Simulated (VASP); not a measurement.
Tl, 1 atom in the cell. It takes space group I4/mmm (No. 139, tetragonal). Conventional cell: a = 4.054 Å, b = 4.054 Å, c = 3.975 Å, α = 90.00°, β = 90.00°, γ = 90.00°. Tl (site symmetry 4/mmm) has 14 Tl at 3.49 to 4.05 Å within 4.6 Å.  This cell differs from its parent crystal: x and y stretched by +2 %, z held.

| Quantity | Value |
| --- | --- |
| Program | VASP 6.6.1 |
| Task | single point |
| Functional | PBE |
| Potentials or basis | VASP PAW PBE potentials, release 64 (Tl_d) |
| Cutoff | 520 eV |
| k mesh | 12 × 12 × 12 |
| Occupations | fermi-dirac, width 0.05 eV |
| Spin | no spin polarisation |
| Dipole correction | no |
| Further INCAR settings | ALGO = Normal; EDIFF = 1e-07; NBANDS = 12 |

Potentials or basis: VASP PAW PBE potentials, release 64 (Tl_d).

Run with:

```console
$ cat potpaw_PBE.64/Tl_d/POTCAR > POTCAR
$ mpirun -np 1 vasp_std > vasp.out
```

Hardware: 1 thread of Intel(R) Xeon(R) Platinum 8488C (Sapphire Rapids), with other jobs on the host.

Task: Estimate the wall time of this run.

Result: Wall time 26 s on 1 thread of Intel(R) Xeon(R) Platinum 8488C (Sapphire Rapids), with other jobs on the host, peak memory 0.2 GiB. Counts: scf iterations 11, k points 163.
